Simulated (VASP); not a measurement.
B27N26 (a cell with a defect): single point with PBE

The system is B27N26 (a cell with a defect).

```xyz
53
Lattice="0.0000 5.4390 5.4390 5.4390 0.0000 5.4390 5.4390 5.4390 0.0000" Properties=species:S:1:pos:R:3 pbc="T T T"
B    -0.0004    0.0054    0.0006
B     1.8139    1.8208    0.0039
B     3.6232    3.6301    0.0039
B     1.8143    0.0090    1.8154
B     3.6523    1.7916    1.7890
B     5.4350    3.6297    1.8154
B     3.6238    0.0086    3.6249
B     5.4353    1.8201    3.6249
B     7.2527    3.6303    3.6248
B     0.0028    1.8208    1.8150
B     1.7808    3.6631    1.7819
B     3.6232    5.4411    1.8150
B     1.7880    1.7918    3.6533
B     3.6522    3.6559    3.6533
B     5.4383    5.4447    3.6295
B     3.6238    1.8201    5.4364
B     5.4382    3.6352    5.4393
B     7.2478    5.4447    5.4393
B     0.0028    3.6301    3.6243
B     1.8139    5.4411    3.6243
B     3.6239    7.2590    3.6250
B     1.8143    3.6297    5.4361
B     3.6284    5.4447    5.4393
B     5.4383    7.2546    5.4393
B     3.6237    3.6303    7.2538
B     5.4382    5.4447    7.2488
B     7.2527    7.2592    7.2538
N     4.5248    4.5309    2.7182
N     6.3521    6.3581    2.7182
N     4.5257    2.7235    4.5268
N     6.3452    4.5378    4.5319
N     8.1594    6.3573    4.5268
N     6.3500    2.7241    6.3511
N     8.1589    4.5329    6.3511
N     9.9710    6.3510    6.3462
N     2.7171    4.5309    4.5259
N     4.5312    6.3517    4.5323
N     6.3521    8.1658    4.5259
N     4.5309    4.5378    6.3462
N     6.3452    6.3521    6.3462
N     8.1579    8.1640    6.3450
N     6.3500    4.5329    8.1599
N     8.1578    6.3501    8.1588
N     9.9719    8.1642    8.1588
N     2.7171    6.3581    6.3531
N     4.5248    8.1658    6.3531
N     6.3451    9.9769    6.3461
N     4.5257    6.3572    8.1605
N     6.3439    8.1640    8.1590
N     8.1579    9.9780    8.1590
N     6.3451    6.3510    9.9720
N     8.1578    8.1642    9.9729
N     9.9710    9.9768    9.9721
```

```
Program             : VASP 6.6.1
Task                : single point
Functional          : PBE
Potentials or basis : VASP PAW PBE potentials, release 64 (B, N)
Cutoff              : 520 eV
k mesh              : 2 × 2 × 2
Occupations         : gaussian, width 0.05 eV
Spin                : collinear spin
```

```yaml
Largest_force: 1.079 eV/Å
Net_moment: 0.00 μB per cell
Valence_electrons_inside_the_program's_atomic_spheres: B 2.01, 1.89, 1.90, 1.99 (each value once); N 3.96, 3.95 (each value once)
```

Forces in eV/Å, atoms in the order of the input:
```
B    0.002 -0.002  0.001
B    0.014 -0.014 -0.453
B    0.014 -0.014 -0.453
B   -0.006 -0.443 -0.007
B    0.605 -0.605 -0.656
B    0.443  0.006 -0.007
B    0.002 -0.448  0.001
B    0.448 -0.002  0.001
B    0.054 -0.054 -0.051
B   -0.452 -0.014  0.013
B   -0.584  0.584 -0.585
B    0.014  0.452  0.013
B   -0.657 -0.606  0.605
B    0.606  0.657  0.605
B   -0.004  0.004  0.374
B    0.002 -0.002  0.447
B   -0.025  0.386 -0.026
B   -0.386  0.025 -0.026
B   -0.453 -0.014  0.013
B    0.014  0.453  0.013
B   -0.050  0.050 -0.051
B   -0.006  0.006  0.443
B    0.375  0.004 -0.005
B   -0.004 -0.375 -0.005
B   -0.050 -0.054  0.053
B   -0.025  0.025 -0.387
B    0.054  0.050  0.053
N   -0.404 -0.400 -0.077
N    0.400  0.404 -0.077
N   -0.410 -0.099 -0.408
N   -0.045  0.045  0.057
N    0.099  0.410 -0.408
N    0.433 -0.067  0.433
N    0.067 -0.433  0.433
N    0.026 -0.026 -0.028
N   -0.078 -0.401 -0.403
N    0.047 -0.047  0.048
N    0.401  0.078 -0.403
N    0.057  0.045 -0.045
N   -0.045 -0.057 -0.045
N    0.001 -0.001 -0.133
N    0.433 -0.433  0.068
N   -0.003 -0.134 -0.002
N    0.134  0.003 -0.002
N   -0.078  0.404  0.401
N   -0.404  0.078  0.401
N   -0.027  0.027 -0.026
N   -0.409  0.409  0.099
N   -0.134 -0.001  0.002
N    0.001  0.134  0.002
N   -0.028 -0.026  0.026
N   -0.003  0.003  0.135
N    0.026  0.028  0.026
```

Levels at points of the mesh, in eV from the Fermi level:
Spin up:
```csv
k point,band 101,band 102,band 103,band 104,band 105,band 106,band 107,band 108,band 109,band 110
"(0.00, 0.00, 0.00)",-1.60,-1.60,-0.33,-0.33,-0.32,4.48,4.51,4.51,5.59,5.60
"(0.50, 0.00, 0.00)",-1.12,-1.12,-0.77,-0.71,-0.71,3.27,4.21,4.24,6.24,6.24
"(0.00, 0.50, 0.00)",-1.12,-1.12,-0.77,-0.71,-0.71,3.25,4.24,4.24,6.25,6.25
"(0.00, 0.00, 0.50)",-1.12,-1.12,-0.77,-0.71,-0.71,3.27,4.21,4.24,6.24,6.24
"(0.50, 0.50, 0.00)",-1.20,-1.20,-1.04,-1.02,-0.49,3.29,3.97,4.00,4.58,7.64
"(0.00, 0.50, 0.50)",-1.20,-1.20,-1.04,-1.02,-0.49,3.29,3.97,4.00,4.58,7.64
```
Spin down:
| k point | band 102 | band 103 | band 104 | band 105 | band 106 | band 107 | band 108 | band 109 |
| --- | --- | --- | --- | --- | --- | --- | --- | --- |
| (0.00, 0.00, 0.00) | -1.60 | -0.33 | -0.33 | -0.32 | 4.48 | 4.51 | 4.51 | 5.59 |
| (0.50, 0.00, 0.00) | -1.12 | -0.77 | -0.71 | -0.71 | 3.27 | 4.21 | 4.24 | 6.24 |
| (0.00, 0.50, 0.00) | -1.12 | -0.77 | -0.71 | -0.71 | 3.25 | 4.24 | 4.24 | 6.25 |
| (0.00, 0.00, 0.50) | -1.12 | -0.77 | -0.71 | -0.71 | 3.27 | 4.21 | 4.24 | 6.24 |
| (0.50, 0.50, 0.00) | -1.20 | -1.04 | -1.02 | -0.49 | 3.29 | 3.97 | 4.00 | 4.58 |
| (0.00, 0.50, 0.50) | -1.20 | -1.04 | -1.02 | -0.49 | 3.29 | 3.97 | 4.00 | 4.58 |

Run time: 7.8 min on 4 MPI ranks on Intel(R) Xeon(R) Platinum 8259CL CPU @ 2.50GHz (Skylake/Cascade Lake), on a shared host, peak memory 0.52 GiB a rank.

Caveat: the k points lie up to 0.50 Å⁻¹ apart; the cell carries a net charge on a neutralising background, which shifts energy and pressure; the cell is charged against a uniform background, so pressure and absolute levels hang on convention.
